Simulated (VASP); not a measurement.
# InGa14As16 (a cell with a defect) in VASP: further runs, part 2 of 2

VASP 6.6.1.

### 4 Single point, PBE

File INCAR:

```
  PREC = Accurate
  ENCUT = 400
  EDIFF = 1E-6
  ISMEAR = -1
  SIGMA = 0.01
  LREAL = Auto
  LASPH = T
  NELM = 120
  ALGO = Normal
  ISIF = 2
  LWAVE = F
  LCHARG = F
  GGA = PE
  NBANDS = 158
  NELECT = 278.0
  GGA_COMPAT = F
```

File KPOINTS:

```
Automatic mesh
0
Gamma
  1 1 1
  0.25 0.25 0.25
```

File POSCAR:

```
InGa14As16
1.0
   -5.6649742000      5.6649742000     -5.6649742000
    5.6649742000      5.6649742000      5.6649742000
    5.6649742000     -5.6649742000     -5.6649742000
In Ga As
1 14 16
Direct
    0.1412421260      0.1414656928      0.3332630359
    0.0052678086      0.2387737265      0.7480777229
    0.0037053126      0.5003824201      0.5048174800
   -0.0043904878      0.7280380024      0.2401330442
    0.2385537784      0.0054861680      0.7480780760
    0.2635346512      0.5116496382      0.2514867588
    0.2330194196      0.7509287509     -0.0073084181
    0.5001609716      0.0039264080      0.5048187157
    0.5114302198      0.2637557467      0.2514884357
    0.4995621163      0.4997828587     -0.0170541818
    0.5115303085      0.7488618395      0.7635422241
    0.7278136412     -0.0041745998      0.2401316320
    0.7507071259      0.2332403385     -0.0073091242
    0.7486418032      0.5117500800      0.7635431950
    0.7623074435      0.7625285390      0.5029243558
   -0.0030756539     -0.0028554411      0.7742991133
   -0.0134662573      0.2398911190      0.4895402701
    0.0007894122      0.4851934718      0.2484102222
   -0.0028585302      0.7700246013      0.0096231683
    0.2396717888     -0.0132418079      0.4895429180
    0.2384994975      0.2387191808      0.1543850809
    0.2521631961      0.5083522710     -0.0069544006
    0.2550592375      0.7575908289      0.7504340443
    0.4849718468      0.0010094486      0.2484109283
    0.5081309991      0.2523834972     -0.0069541358
    0.4720318055      0.4722517536      0.7155850772
    0.5088966689      0.7581203989      0.5094482160
    0.7698019172     -0.0026376996      0.0096232565
    0.7573717635      0.2552790973      0.7504339561
    0.7579001860      0.5091181174      0.5094492752
    0.7467174343      0.7469374706      0.2424778033
```

Run with:

```console
> cat potpaw_PBE.64/In_d/POTCAR potpaw_PBE.64/Ga_d/POTCAR potpaw_PBE.64/As/POTCAR > POTCAR
> mpirun -np 1 vasp_std > vasp.out
```

Wall time 4 min (1 thread of Intel Xeon 8259CL, shared host); peak memory 0.6 GiB.

The run converged. Its results:

```yaml
Free_energy: -110.8981 eV
Largest_force: 0.483 eV/Å
```

Forces in eV/Å, atoms in the order of the input:
```
In   0.339  0.055 -0.339
Ga   0.012 -0.018 -0.010
Ga   0.009  0.033  0.041
Ga  -0.061  0.003  0.061
Ga   0.010 -0.018 -0.012
Ga  -0.023 -0.005 -0.001
Ga   0.006 -0.037  0.031
Ga  -0.041  0.033 -0.009
Ga   0.001 -0.005  0.023
Ga  -0.010  0.001  0.010
Ga   0.017  0.019 -0.005
Ga  -0.061  0.003  0.061
Ga  -0.031 -0.037 -0.006
Ga   0.005  0.019 -0.017
Ga  -0.013 -0.007  0.013
As   0.007 -0.033 -0.007
As   0.063 -0.057  0.065
As  -0.028  0.007  0.025
As   0.067  0.081  0.098
As  -0.065 -0.057 -0.063
As  -0.003 -0.094  0.003
As  -0.005  0.004  0.003
As  -0.004  0.007 -0.001
As  -0.025  0.007  0.028
As  -0.003  0.004  0.005
As  -0.022  0.014  0.022
As  -0.014 -0.009  0.007
As  -0.098  0.081 -0.067
As   0.001  0.007  0.004
As  -0.007 -0.009  0.014
As  -0.021  0.009  0.021
```

Levels at points of the mesh, in eV from the Fermi level:
```tsv
k point	band 135	band 136	band 137	band 138	band 139	band 140	band 141	band 142	band 143	band 144
(0.25, 0.25, 0.25)	-0.77	-0.74	-0.55	-0.40	-0.25	0.75	1.12	1.18	1.32	1.58
```

Caveat: the k points lie up to 0.78 Å⁻¹ apart; the cell carries a net charge on a neutralising background, which shifts energy and pressure; the cell is charged against a uniform background, so pressure and absolute levels hang on convention; spin-orbit coupling is left out, which moves the levels of the heavy elements.

### 5 Single point, PBE

File INCAR:

```
SYSTEM = InGa14As16
ALGO = Normal
EDIFF = 1E-6
ENCUT = 400
GGA = PE
GGA_COMPAT = .FALSE.
ISIF = 2
ISMEAR = -1
LASPH = .TRUE.
LCHARG = .FALSE.
LREAL = Auto
LWAVE = .FALSE.
NBANDS = 158
NELECT = 278.0
NELM = 120
PREC = Accurate
SIGMA = 0.01
```

KPOINTS is that of step 4.

File POSCAR:

```
InGa14As16
1.0
   -5.6649742000      5.6649742000     -5.6649742000
    5.6649742000      5.6649742000      5.6649742000
    5.6649742000     -5.6649742000     -5.6649742000
In Ga As
1 14 16
Direct
    0.2456606952      0.2461612270      0.4756290858
   -0.0041134344      0.2349677074      0.7425060294
   -0.0052933163      0.4992915943      0.4934351687
   -0.0047904013      0.7386634700      0.2284707669
    0.2345901240     -0.0036949859      0.7425742557
    0.2515148260      0.4892927844      0.2439566274
    0.2338558753      0.7447244861     -0.0068267743
    0.4987498443     -0.0047960501      0.4934019823
    0.4888560658      0.2519215357      0.2438934320
    0.4990021843      0.4995586741     -0.0043711585
    0.5089586286      0.7638421372      0.7583684141
    0.7382157186     -0.0044250863      0.2284905375
    0.7442374583      0.2343368130     -0.0067979127
    0.7634345449      0.5092850202      0.7584077788
    0.7605188211      0.7609692203      0.5033360081
   -0.0030850979     -0.0026593237      0.7708375795
   -0.0177245291      0.2448711946      0.4909312738
   -0.0032407032      0.4924613778      0.2407835326
   -0.0012266605      0.7753883504     -0.0045341778
    0.2443730459     -0.0172191429      0.4909494557
    0.2157365518      0.2161603843      0.1920891361
    0.2459447212      0.4976222134     -0.0081582896
    0.2471494928      0.7488345666      0.7462598859
    0.4920157447     -0.0028100746      0.2407658803
    0.4971591927      0.2464780863     -0.0081781485
    0.5091434485      0.5095543948      0.7524542654
    0.5005779197      0.7464278478      0.4956390622
    0.7749348620     -0.0007156255     -0.0044783964
    0.7484066741      0.2475098651      0.7462575028
    0.7459176954      0.5010139322      0.4956620103
    0.7501591093      0.7505690847      0.2446822264
```

Run with:

```console
> cat potpaw_PBE.64/In_d/POTCAR potpaw_PBE.64/Ga_d/POTCAR potpaw_PBE.64/As/POTCAR > POTCAR
> mpirun -np 1 vasp_std > vasp.out
```

It took 5.7 min on 1 thread of Intel Xeon 8259CL, shared host; peak memory 0.61 GiB.

The run converged. Its results:

* Free energy: -111.8609 eV
* Largest force: 0.041 eV/Å

Forces on the atoms (eV/Å):
```
In   0.001  0.011 -0.002
Ga   0.007 -0.005  0.001
Ga   0.010  0.001 -0.001
Ga   0.000 -0.007  0.003
Ga  -0.001 -0.004 -0.004
Ga  -0.005 -0.004  0.003
Ga  -0.003  0.002 -0.003
Ga   0.000  0.001 -0.012
Ga  -0.002 -0.004  0.004
Ga   0.000  0.001 -0.004
Ga   0.004  0.001  0.011
Ga  -0.002 -0.005  0.000
Ga   0.002  0.002  0.003
Ga  -0.009  0.003 -0.002
Ga  -0.001  0.011 -0.001
As   0.025 -0.024 -0.023
As  -0.009  0.004 -0.002
As  -0.008 -0.003 -0.006
As   0.013  0.016  0.013
As   0.003  0.006  0.010
As  -0.004 -0.019  0.008
As  -0.011 -0.002  0.004
As  -0.009  0.001 -0.002
As   0.005 -0.003  0.004
As  -0.007  0.000  0.010
As   0.008 -0.011 -0.009
As   0.007  0.006  0.006
As  -0.008  0.014 -0.014
As  -0.001  0.001  0.006
As  -0.003  0.005 -0.005
As   0.000  0.005  0.003
```

Levels at points of the mesh, in eV from the Fermi level:
```tsv
k point	band 135	band 136	band 137	band 138	band 139	band 140	band 141	band 142	band 143	band 144
(0.25, 0.25, 0.25)	-0.74	-0.72	-0.33	-0.33	-0.24	1.24	1.24	1.32	1.58	1.72
```

Caveat: the k points lie up to 0.78 Å⁻¹ apart; the cell carries a net charge on a neutralising background, which shifts energy and pressure; the cell is charged against a uniform background, so pressure and absolute levels hang on convention; spin-orbit coupling is left out, which moves the levels of the heavy elements.

### 6 Single point, LDA

File INCAR:

```
  PREC = Accurate
  ENCUT = 400
  EDIFF = 1E-6
  ISMEAR = -1
  SIGMA = 0.01
  LREAL = Auto
  LASPH = True
  NELM = 120
  ALGO = Normal
  ISIF = 2
  LWAVE = False
  LCHARG = False
  NELECT = 278.0
  NBANDS = 158
  GGA_COMPAT = False
```

KPOINTS is that of step 5.

File POSCAR:

```
InGa14As16
1.0
   -5.6649742000      5.6649742000     -5.6649742000
    5.6649742000      5.6649742000      5.6649742000
    5.6649742000     -5.6649742000     -5.6649742000
In Ga As
1 14 16
Direct
    0.0159495000      0.0157087500      0.0157511500
   -0.0024883900      0.2517481200      0.7347787000
   -0.0030398700      0.4867771100      0.4994839300
    0.0134204900      0.7565117900      0.2647266100
    0.2524246900     -0.0029675500      0.7350547000
    0.2538629700      0.4907709100      0.2494144700
    0.2519601800      0.7476042700     -0.0003640900
    0.4871396300     -0.0033564700      0.4995920900
    0.4912922100      0.2534109200      0.2493784800
    0.5031896100      0.5029895300     -0.0108905500
    0.4994766800      0.7376914800      0.7504212200
    0.7568714900      0.0126855900      0.2647067400
    0.7478897800      0.2513418400     -0.0004203300
    0.7383735000      0.4990483200      0.7508527800
    0.7497561500      0.7491766600      0.4971860100
    0.0033031100      0.0027993300      0.7395426300
    0.0262855600      0.2500517200      0.4976346300
    0.0024080700      0.4976242700      0.2521610600
   -0.0000965900      0.7374749000      0.0019782100
    0.2504886100      0.0259489500      0.4978174300
    0.2691535700      0.2686544300      0.2998726400
    0.2515410700      0.4966100000     -0.0021913100
    0.2483617700      0.7468348600      0.7466775900
    0.4981475100      0.0019872100      0.2522309700
    0.4971116200      0.2512548600     -0.0021443800
    0.4720710100      0.4714751400      0.7215475500
    0.5007151500      0.7511189700      0.5013092100
    0.7376380300     -0.0007274300      0.0019072800
    0.7474247400      0.2478017700      0.7467171800
    0.7515138300      0.5001827400      0.5015019500
    0.7517013800      0.7511378100      0.2480055400
```

Potentials or basis: VASP PAW LDA potentials, release 64 (In_d, Ga_d, As).

Run with:

```console
> cat potpaw_LDA.64/In_d/POTCAR potpaw_LDA.64/Ga_d/POTCAR potpaw_LDA.64/As/POTCAR > POTCAR
> mpirun -np 1 vasp_std > vasp.out
```

Run time: 3.2 min. Hardware: 1 thread of Intel Xeon 8259CL, shared host; peak memory 0.46 GiB.

Results (log left out):

```
Free energy   : -133.0822 eV
Largest force : 0.215 eV/Å
```

Forces in eV/Å, atoms in the order of the input:
```
In  -0.003 -0.048 -0.002
Ga  -0.016 -0.008 -0.033
Ga   0.001  0.043 -0.006
Ga  -0.025 -0.008  0.029
Ga   0.031 -0.007  0.025
Ga   0.036 -0.001 -0.026
Ga  -0.008 -0.030 -0.005
Ga   0.000  0.048 -0.003
Ga   0.027 -0.003 -0.036
Ga   0.000 -0.037 -0.012
Ga   0.019 -0.007  0.038
Ga  -0.024 -0.001  0.026
Ga   0.005 -0.022  0.007
Ga  -0.044 -0.002 -0.016
Ga  -0.001  0.024  0.005
As  -0.012 -0.011  0.008
As   0.124 -0.123  0.123
As   0.008 -0.010 -0.004
As   0.030  0.030 -0.007
As  -0.120 -0.127 -0.126
As  -0.114  0.128  0.112
As   0.006  0.039  0.029
As  -0.026 -0.009 -0.012
As   0.005 -0.012 -0.006
As  -0.024  0.042 -0.002
As   0.103  0.117 -0.099
As  -0.016 -0.014  0.001
As   0.002  0.034 -0.029
As   0.017 -0.007  0.025
As  -0.002 -0.012  0.015
As   0.021 -0.007 -0.020
```

Levels at points of the mesh, in eV from the Fermi level:
| k point | band 137 | band 138 | band 139 | band 140 | band 141 | band 142 |
| --- | --- | --- | --- | --- | --- | --- |
| (0.25, 0.25, 0.25) | -0.35 | -0.35 | -0.27 | 1.10 | 1.10 | 1.18 |

Caveat: the k points lie up to 0.78 Å⁻¹ apart; the cell carries a net charge on a neutralising background, which shifts energy and pressure; the cell is charged against a uniform background, so pressure and absolute levels hang on convention; spin-orbit coupling is left out, which moves the levels of the heavy elements.
